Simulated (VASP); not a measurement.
# Sb (R-3m) in VASP: settings compared, part 3 of 3

VASP 6.6.1.

## 7. Electric field gradients, PBEsol

The input, INCAR:

```
PREC = Accurate
ENCUT = 400
EDIFF = 1E-8
ISMEAR = -1
SIGMA = 0.05
LREAL = False
LASPH = True
NELM = 120
ALGO = Normal
ISIF = 2
LWAVE = False
LCHARG = False
GGA = PS
LEFG = True
NBANDS = 12
GGA_COMPAT = False
```

The input, KPOINTS:

```
Automatic mesh
0
Gamma
  4 4 4
```

The input, POSCAR:

```
Sb
1.0
    2.1542000000      1.2437279499      3.7580000000
   -2.1542000000      1.2437279499      3.7580000000
    0.0000000000     -2.4874558998      3.7580000000
Sb
2
Direct
    0.2334900000      0.2334900000      0.2334900000
    0.7665100000      0.7665100000      0.7665100000
```

Potentials or basis: VASP PAW PBE potentials, release 64 (Sb).

Command:

```sh
cat potpaw_PBE.64/Sb/POTCAR > POTCAR
mpirun -np 1 vasp_std > vasp.out
```

OUTCAR:

```text
PREC = Accurate
   ENCUT = 400
   EDIFF = 1E-8
   ISMEAR = -1
   LREAL = False
   LASPH = True
   NELM = 120
   ISIF = 2
   GGA = PS

 ion  position               nearest neighbor table
   1  0.233  0.233  0.233-   2 2.91   2 2.91   2 2.91   2 3.35   2 3.35   2 3.35
   2  0.767  0.767  0.767-   1 2.91   1 2.91   1 2.91   1 3.35   1 3.35   1 3.35

  LATTYP: Found a trigonal (rhomboedric) cell.
 ALAT       =     4.5066618304
 COS(alpha) =     0.5430253624

  Lattice vectors:

 A1 = (   2.1542000000,   1.2437279499,   3.7580000000)
 A2 = (  -2.1542000000,   1.2437279499,   3.7580000000)
 A3 = (   0.0000000000,  -2.4874558998,   3.7580000000)

Analysis of symmetry for initial positions (statically):
=====================================================================
 Subroutine PRICEL returns:
 Original cell was already a primitive cell.

 Routine SETGRP: Setting up the symmetry group for a
 trigonal (rhombohedral) supercell.

[... 370 lines left out ...]
      direct lattice vectors                 reciprocal lattice vectors
     2.154200000  1.243727950  3.758000000     0.232104726  0.134005726  0.088699663
    -2.154200000  1.243727950  3.758000000    -0.232104726  0.134005726  0.088699663
     0.000000000 -2.487455900  3.758000000     0.000000000 -0.268011452  0.088699663

 POSITION                                       TOTAL-FORCE (eV/Angst)
 -----------------------------------------------------------------------------------
      0.00000      0.00000      2.63237         0.000000     -0.000000     -0.095516
      0.00000      0.00000      8.64163         0.000000      0.000000      0.095516
 -----------------------------------------------------------------------------------
    total drift:                                0.000000      0.000000     -0.000000

  FREE ENERGIE OF THE ION-ELECTRON SYSTEM (eV)
  ---------------------------------------------------
  free  energy   TOTEN  =        -9.1629971520 eV

  energy  without entropy=       -9.1568424368  energy(sigma->0) =       -9.15991979

 Electric field gradients (V/A^2)
---------------------------------------------------------------------
 ion       V_xx      V_yy      V_zz      V_xy      V_xz      V_yz
---------------------------------------------------------------------
   1      23.570    23.570   -47.140     0.000    -0.000    -0.000
   2      23.570    23.570   -47.140     0.000    -0.000    -0.000
---------------------------------------------------------------------

 Electric field gradients after diagonalization (V/A^2)
 (convention: |V_zz| > |V_xx| > |V_yy|)
----------------------------------------------------------------------
 ion       V_xx      V_yy      V_zz     asymmetry (V_yy - V_xx)/ V_zz
----------------------------------------------------------------------
   1      23.570    23.570   -47.140       0.000
   2      23.570    23.570   -47.140       0.000
----------------------------------------------------------------------

           NMR quadrupolar parameters

 Cq : quadrupolar parameter    Cq=e*Q*V_zz/h
 eta: asymmetry parameters     (V_yy - V_xx)/ V_zz
 Q  : nuclear electric quadrupole moment in mb (millibarn)
----------------------------------------------------------------------
 ion       Cq(MHz)       eta       Q (mb)
----------------------------------------------------------------------
   1      -0.114       0.000       1.000
   2      -0.114       0.000       1.000
----------------------------------------------------------------------
```

stdout:

```text
POSCAR found type information on POSCAR Sb
 POSCAR found :  1 types and       2 ions
 scaLAPACK will be used
 -----------------------------------------------------------------------------
|                                                                             |
|                                                                             |
|     You enforced a specific xc type in the INCAR file but a different       |
|     I HOPE YOU KNOW WHAT YOU ARE DOING!                                     |
|                                                                             |
 -----------------------------------------------------------------------------

 LDA part: xc-table for (Slater+PW92), standard interpolation
 POSCAR, INCAR and KPOINTS ok, starting setup
 FFT: planning ... GRIDC
 FFT: planning ... GRID_SOFT
 FFT: planning ... GRID
 WAVECAR not read
 entering main loop
ion   1

ion   2
```

It took 19 s on 1 thread of Intel Xeon 8481C, shared host; peak memory 0.16 GiB.

Results:

| Quantity | Value |
| --- | --- |
| Free energy | -9.1630 eV |
| Pressure | 0.3 GPa |
| Largest force | 0.096 eV/Å |
| Largest electric field gradient by atom | Sb -47.1 V/Å² |

Forces in eV/Å, atoms in the order of the input:
```
Sb   0.000  0.000 -0.096
Sb   0.000  0.000  0.096
```

Electric field gradients, principal values (V/Å²):
| atom | least | middle | greatest (by size) |
| --- | --- | --- | --- |
| 1 Sb | 23.570 | 23.570 | -47.140 |
| 2 Sb | 23.570 | 23.570 | -47.140 |

Caveat: the k points lie up to 0.44 Å⁻¹ apart; without QUAD_EFG the Cq values of the log hold for a quadrupole moment of 1 mb, not for the nuclei; the PAW data sets were made with another functional, which shifts forces and pressure a little.

## 8. Summary

```tsv
level	cell	k mesh	cutoff (eV)	grid for exact exchange (PRECFOCK)	share of exact exchange	screening parameter	pressure (GPa)	largest force (eV/Å)
PBEsol	as given, atomic positions A	3 × 3 × 3	400	-	-	-	1.0	0.14
r2SCAN	as given, atomic positions A	9 × 9 × 9	440	-	-	-	1.8	0.06
HSE06	as given, atomic positions B	4 × 4 × 4	400	Normal	0.25	0.2079 1/Å	-0.6	0.54
HSE06	as given, atomic positions A	4 × 4 × 4	400	Normal	0.25	0.2079 1/Å	-0.2	0.40
PBEsol	as given, atomic positions A	9 × 9 × 9	400	-	-	-	0.2	0.18
PBEsol	as given, atomic positions A	4 × 4 × 4	400	-	-	-	0.3	0.10
```

Alike in all rows: task electric field gradients; potentials or basis VASP PAW PBE potentials, release 64 (Sb); no spin polarisation; smearing fermi-dirac 0.05 eV.

Caveats: some runs use coarse meshes; the PAW data sets were made with another functional, which shifts forces and pressure a little.

Total energies depend on the potentials used, so only differences within one code and one set of settings carry meaning.
